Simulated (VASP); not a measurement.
# NaTl12 (a cell with a defect) in VASP: relaxation of the atoms with PBE+D3(BJ)

Aim: the relaxation of the atoms of NaTl12 (a cell with a defect) with PBE+D3(BJ).

Program: VASP 6.6.1. These are calculated values, not measurements. Logs are shortened: lines on timing, memory, paths and dates and some standing lists are left out, and cuts for length are marked.

**1. The cell of the first run**

The cell holds a defect, 13 atoms: a = 6.920 Å, b = 10.380 Å, c = 5.533 Å, α = 90.00°, β = 90.00°, γ = 120.00°.

**2. Relaxation of the atoms, PBE+D3(BJ)**

INCAR

```
PREC = Accurate
ENCUT = 520
EDIFF = 1E-7
ISMEAR = -1
SIGMA = 0.15
LREAL = F
LASPH = T
NELM = 80
ALGO = Normal
ISIF = 2
LWAVE = F
LCHARG = F
GGA = PE
IVDW = 12
IBRION = 2
NSW = 45
EDIFFG = -0.08
KPAR = 4
```

KPOINTS

```
regular mesh
0
Gamma
  3 2 3
```

POSCAR

```
NaTl12
1.0
    6.9200000000      0.0000000000      0.0000000000
   -5.1900000000      8.9893440000      0.0000000000
    0.0000000000      0.0000000000      5.5325400000
Tl Na
12 1
Direct
    0.0000000000      0.0000000000      0.0000000000
    0.1666667000      0.2222222000      0.5000000000
    0.0000000000      0.3333333000      0.0000000000
    0.1666667000      0.5555556000      0.5000000000
    0.0000000000      0.6666667000      0.0000000000
    0.1666667000      0.8888889000      0.5000000000
    0.5000000000      0.0000000000      0.0000000000
    0.6666667000      0.2222222000      0.5000000000
    0.5000000000      0.3333333000      0.0000000000
    0.6666667000      0.5555556000      0.5000000000
    0.5000000000      0.6666667000      0.0000000000
    0.6666667000      0.8888889000      0.5000000000
    0.5048568000      0.0025922000      0.6158000000
```

Potentials or basis: VASP PAW PBE potentials, release 64 (Tl_d, Na_pv).

Run with:

```sh
$ cat potpaw_PBE.64/Tl_d/POTCAR potpaw_PBE.64/Na_pv/POTCAR > POTCAR
$ mpirun -np 4 vasp_std > vasp.out
```

OUTCAR:

```text
PREC = Accurate
   ENCUT = 520
   EDIFF = 1E-7
   ISMEAR = -1
   LREAL = F
   LASPH = T
   NELM = 80
   ISIF = 2
   GGA = PE
   IVDW = 12
   IBRION = 2
   NSW = 45
   EDIFFG = -0.08
 IVDW          = 12

 ion  position               nearest neighbor table
   1  0.000  0.000  0.000-  12 3.41  12 3.41   2 3.41   2 3.41   6 3.41   6 3.41   5 3.46   3 3.46
                             9 3.46  11 3.46   7 3.46   7 3.46
   2  0.167  0.222  0.500-   9 3.41   9 3.41   1 3.41   1 3.41   3 3.41   3 3.41   6 3.46  12 3.46
                             8 3.46   8 3.46  10 3.46   4 3.46
   3  0.000  0.333  0.000-   8 3.41   8 3.41   2 3.41   2 3.41   4 3.41   4 3.41   1 3.46   7 3.46
                             9 3.46   9 3.46  11 3.46   5 3.46
   4  0.167  0.556  0.500-  11 3.41  11 3.41   5 3.41   5 3.41   3 3.41   3 3.41   6 3.46  12 3.46
                            10 3.46  10 3.46   8 3.46   2 3.46
   5  0.000  0.667  0.000-  10 3.41  10 3.41   6 3.41   6 3.41   4 3.41   4 3.41   1 3.46   7 3.46
                            11 3.46  11 3.46   9 3.46   3 3.46
   6  0.167  0.889  0.500-  13 2.13   7 3.41   7 3.41   5 3.41   5 3.41   1 3.41   1 3.41   2 3.46
                             4 3.46   8 3.46  10 3.46  12 3.46  12 3.46
   7  0.500  0.000  0.000-  13 2.13  13 3.41   6 3.41   6 3.41   8 3.41   8 3.41  12 3.41  12 3.41
                            11 3.46   9 3.46   3 3.46   5 3.46   1 3.46   1 3.46
   8  0.667  0.222  0.500-  13 2.08   3 3.41   3 3.41   7 3.41   7 3.41   9 3.41   9 3.41  12 3.46
                             6 3.46   2 3.46   2 3.46   4 3.46  10 3.46
   9  0.500  0.333  0.000-   2 3.41   2 3.41   8 3.41   8 3.41  10 3.41  10 3.41   7 3.46   1 3.46
                             3 3.46   3 3.46   5 3.46  11 3.46
  10  0.667  0.556  0.500-   5 3.41   5 3.41  11 3.41  11 3.41   9 3.41   9 3.41  12 3.46   6 3.46
                             4 3.46   4 3.46   2 3.46   8 3.46
  11  0.500  0.667  0.000-   4 3.41   4 3.41  12 3.41  12 3.41  10 3.41  10 3.41   7 3.46   1 3.46
                             5 3.46   5 3.46   3 3.46   9 3.46
  12  0.667  0.889  0.500-  13 2.09   1 3.41   1 3.41  11 3.41  11 3.41   7 3.41   7 3.41  10 3.46
                             8 3.46   2 3.46   4 3.46   6 3.46   6 3.46
  13  0.505  0.003  0.616-   8 2.08  12 2.09   6 2.13   7 2.13   7 3.41

  LATTYP: Found a simple monoclinic cell.
 ALAT       =     6.9200000000
 B/A-ratio  =     0.7995000000
 C/A-ratio  =     1.3228756993
 COS(beta)  =    -0.1889822302

  Lattice vectors:

 A1 = (   6.9200000000,   0.0000000000,   0.0000000000)
 A2 = (   0.0000000000,   0.0000000000,   5.5325400000)
 A3 = (  -1.7300000000,  -8.9893440000,   0.0000000000)

Analysis of symmetry for initial positions (statically):
=====================================================================
 Subroutine PRICEL returns:
 Original cell was already a primitive cell.

 Routine SETGRP: Setting up the symmetry group for a
 simple monoclinic supercell.

 Subroutine GETGRP returns: Found  1 space group operations
 (whereof  1 operations were pure point group operations)
 out of a pool of  4 trial point group operations.

The static configuration has the point symmetry C_1 .

Analysis of symmetry for dynamics (positions and initial velocities):
[... 143 lines left out ...]
   ISIF   =      2    stress and relaxation
   ISYM   =      2    0-nonsym 1-usesym 2-fastsym
   POTIM  = 0.5000    time-step for ionic-motion
   TEBEG  =    0.0;   TEEND  =   0.0 temperature during run
   PSTRESS=    0.0 pullay stress
   NELECT =     163.0000    total number of electrons
   NUPDOWN=      -1.0000    fix difference up-down
   EMIN   =  10.00;   EMAX   =-10.00  energy-range for DOS
   EFERMI =   0.00;   METHOD = LEGACY
   ISMEAR =    -1;   SIGMA  =   0.15  broadening in eV -4-tet -1-fermi 0-gaus
   EFERMI_NEDOS =   21; number of points for ismear=-14 and -15
   IALGO  =     38    algorithm
   IMIX   =      4    mixing-type and parameters
     AMIX     =   0.40;   BMIX     =  1.00
     AMIX_MAG =   1.60;   BMIX_MAG =  1.00
  volume/ion in A,a.u.               =      26.47       178.65
  Fermi-wavevector in a.u.,A,eV,Ry     =   1.276099  2.411478 22.156128  1.628429
  Thomas-Fermi vector in A             =   2.408774
   LORBIT       =      0    0 simple, 1 ext, 2 COOP (PROOUT), +10 PAW based schemes
   GGA     = PE    functional components
   LHFCALC =     F    Hartree Fock is set to
   AEXX    =    0.0000 exact exchange contribution
   IVDW    =    12    specifies the selected vdW correction
   LEPSILON=     F    determine dielectric tensor
   LRPA    =     F    only Hartree local field effects (RPA)
 conjugate gradient relaxation of ions
 non-spin polarized calculation
  energy-cutoff  :      520.00
  volume of cell :      344.16
 maximum number of plane-waves:      9300
 NGX is ok and might be reduce to    54
   NGX = 25   NGY = 39   NGZ = 21

--------------------------------------- Ionic step        1  -------------------------------------------

 number of electron     163.0000005 magnetization

 Free energy of the ion-electron system (eV)
  ---------------------------------------------------
  ext. energy  EPLUGINS =         0.00000000
  ---------------------------------------------------
  free energy    TOTEN  =       -19.08664592 eV

  energy without entropy =      -18.67594385  energy(sigma->0) =      -18.88129488

------------------------ aborting loop because EDIFF is reached ----------------------------------------

 Edisp (eV)   -4.61361

 E8    (eV) :    -2.4051
[... 138 lines left out ...]
  FREE ENERGIE OF THE ION-ELECTRON SYSTEM (eV)
  ---------------------------------------------------
  free  energy   TOTEN  =       -29.9234580403 eV

  energy  without entropy=      -29.5373247192  energy(sigma->0) =      -29.73039138

[... ionic steps 4 to 32 ...]

--------------------------------------- Ionic step       33  -------------------------------------------

 number of electron     163.0000011 magnetization

------------------------ aborting loop because EDIFF is reached ----------------------------------------
[... 97 lines left out ...]
--------------------------------------- Ionic step       35  -------------------------------------------

 number of electron     163.0000001 magnetization

 Free energy of the ion-electron system (eV)
  ---------------------------------------------------
  ext. energy  EPLUGINS =         0.00000000
  ---------------------------------------------------
  free energy    TOTEN  =       -26.64333312 eV

  energy without entropy =      -26.26105655  energy(sigma->0) =      -26.45219483

 E-fermi :   6.9918     XC(G=0): -10.3290

 val. band max:        6.9285127414   @ k =  -0.3333   0.5000   0.3333
 cond. band min:       6.9995544123   @ k =   0.3333   0.0000   0.0000
 fundamental gap:      0.0710416709
 Fermi energy:         6.9918021441

 k-point     1 :       0.0000    0.0000    0.0000
  band No.  band energies     occupation
      1     -17.6805      2.00000
      2     -17.6517      2.00000
      3     -17.6404      2.00000
      4      -5.2619      2.00000
      5      -5.1822      2.00000
      6      -5.1460      2.00000
[... 949 lines left out ...]
     92      10.1927      0.00000
     93      10.4398      0.00000
 [bands above 93 left out]

------------------------ aborting loop because EDIFF is reached ----------------------------------------

 Edisp (eV)   -4.61915

 E8    (eV) :    -2.4098
[... 36 lines left out ...]
  FREE ENERGIE OF THE ION-ELECTRON SYSTEM (eV)
  ---------------------------------------------------
  free  energy   TOTEN  =       -31.2624840398 eV

  energy  without entropy=      -30.8802074713  energy(sigma->0) =      -31.07134576

 reached required accuracy - stopping structural energy minimisation
```

CONTCAR:

```text
NaTl12
   1.00000000000000
     6.9199999999999999    0.0000000000000000    0.0000000000000000
    -5.1900000000000004    8.9893439999999991    0.0000000000000000
     0.0000000000000000    0.0000000000000000    5.5325400000000000
  Tl              Na
    12     1
Direct
     0.9471842564009034    0.0190348888258166    0.9825654187125427
     0.2082742201944515    0.1951618238239256    0.4543743466585905
     0.0533753925991386    0.3531836530998972    0.8862029571123621
     0.2031465671259844    0.5838250767248271    0.4788887667899892
     0.9662700336950137    0.6208871615085084    0.0293929392499405
     0.0917376091179620    0.8441118252622669    0.6317747669384999
     0.3511695649999914    0.9492507175543374    0.1795483822982580
     0.7758862212800770    0.2699141242805787    0.3424851812557060
     0.4879359723583055    0.3267097866508014    0.9538877712716002
     0.6385270397362502    0.5372917991440166    0.4809458635615199
     0.5229996156803693    0.6754501193669431    0.9800255244594914
     0.6834457897737162    0.8773517908513865    0.4678695834573330
     0.5749047170378393    0.0837528329066831    0.7478384982341661

  0.00000000E+00  0.00000000E+00  0.00000000E+00
  0.00000000E+00  0.00000000E+00  0.00000000E+00
  0.00000000E+00  0.00000000E+00  0.00000000E+00
  0.00000000E+00  0.00000000E+00  0.00000000E+00
  0.00000000E+00  0.00000000E+00  0.00000000E+00
  0.00000000E+00  0.00000000E+00  0.00000000E+00
  0.00000000E+00  0.00000000E+00  0.00000000E+00
  0.00000000E+00  0.00000000E+00  0.00000000E+00
  0.00000000E+00  0.00000000E+00  0.00000000E+00
  0.00000000E+00  0.00000000E+00  0.00000000E+00
  0.00000000E+00  0.00000000E+00  0.00000000E+00
  0.00000000E+00  0.00000000E+00  0.00000000E+00
  0.00000000E+00  0.00000000E+00  0.00000000E+00
```

It took 54 min on 4 MPI ranks of Intel Xeon Platinum 8259CL at 2.50GHz (Skylake/Cascade Lake), shared host; peak memory 0.64 GiB.

What came out:

```
Free energy                  : -31.2625 eV
Energy gained by relaxing    : 581.7 meV/atom
Ionic steps                  : 35
Pressure after relaxing      : 5.0 GPa
Largest force after relaxing : 0.072 eV/Å
Band gap on the k mesh       : zero (an odd number of electrons rules out a gap without spin polarisation)
Dispersion energy per atom   : -0.355 eV
```

Forces on the atoms (eV/Å):
```
Tl  -0.037  0.032  0.035
Tl  -0.023  0.033  0.057
Tl   0.016 -0.004 -0.024
Tl   0.004  0.024 -0.048
Tl  -0.034 -0.032 -0.009
Tl   0.022 -0.030  0.002
Tl   0.054  0.001 -0.016
Tl  -0.019 -0.009  0.002
Tl   0.002  0.003  0.036
Tl   0.016 -0.043  0.009
Tl  -0.060 -0.018 -0.036
Tl   0.014  0.038 -0.002
Na   0.045  0.005 -0.006
```

Step by step:
| step | energy change (eV) | largest force (eV/Å) | pressure (GPa) |
| --- | --- | --- | --- |
| 1 | 0.0000 | 8.3848 | 10.91 |
| 2 | -5.9791 | 1.8387 | 6.16 |
| 3 | -6.2232 | 1.2783 | 6.14 |
| 4 | -6.2457 | 1.2600 | 6.22 |
| 5 | -6.4753 | 0.8811 | 5.94 |
| 6 | -6.6020 | 1.6418 | 5.79 |
| 7 | -6.7608 | 1.2372 | 5.68 |
| 8 | -6.9063 | 0.5448 | 5.65 |
| 9 | -6.9688 | 0.3879 | 5.57 |
| 10 | -7.0296 | 0.5542 | 5.50 |
| 11 | -7.0776 | 0.2959 | 5.44 |
| 12 | -7.1029 | 0.4021 | 5.41 |
| 13 | -7.1400 | 0.2625 | 5.35 |
| 14 | -7.1706 | 0.2819 | 5.30 |
| 15 | -7.1990 | 0.1869 | 5.30 |
| 16 | -7.2085 | 0.2006 | 5.32 |
| 17 | -7.2265 | 0.1610 | 5.30 |
| 18 | -7.2319 | 0.2899 | 5.30 |
| 19 | -7.2458 | 0.2445 | 5.28 |
| 20 | -7.2614 | 0.2842 | 5.27 |
| 21 | -7.2800 | 0.2453 | 5.24 |
| 22 | -7.3025 | 0.3550 | 5.21 |
| 23 | -7.3229 | 0.3072 | 5.19 |
| 24 | -7.3483 | 0.2361 | 5.17 |
| 25 | -7.3778 | 0.2209 | 5.15 |
| 26 | -7.4081 | 0.2246 | 5.15 |
| 27 | -7.4396 | 0.1923 | 5.13 |
| 28 | -7.4657 | 0.2052 | 5.13 |
| 29 | -7.5009 | 0.1395 | 5.08 |
| 30 | -7.5155 | 0.1920 | 5.06 |
| 31 | -7.5359 | 0.1282 | 5.02 |
| 32 | -7.5367 | 0.1755 | 5.02 |
| 33 | -7.5495 | 0.0807 | 5.01 |
| 34 | -7.5514 | 0.1040 | 5.01 |
| 35 | -7.5622 | 0.0721 | 5.00 |

Final structure:
```
Tl Na
1.0
     6.92000    0.00000    0.00000
    -5.19000    8.98934    0.00000
     0.00000    0.00000    5.53254
Tl Na
12 1
Cartesian
  6.4557 0.1711 5.4361
  0.4284 1.7544 2.5138
  -1.4637 3.1749 4.9030
  -1.6243 5.2482 2.6495
  3.4642 5.5814 0.1626
  -3.7461 7.5880 3.4953
  -2.4965 8.5331 0.9934
  3.9683 2.4264 1.8948
  1.6809 2.9369 5.2774
  1.6301 4.8299 2.6609
  0.1136 6.0719 5.4220
  0.1760 7.8868 2.5885
  3.5437 0.7529 4.1374
```

Caveat: the k points lie up to 0.38 Å⁻¹ apart, too coarse for converged energies and pressures of a metal; spin-orbit coupling is left out, which moves the levels of the heavy elements; the relaxation stopped at a loose force limit of 0.08 eV/Å, so its end isn't a converged minimum.

The gap in the log of VASP goes by the Fermi energy; the results here count the filled bands.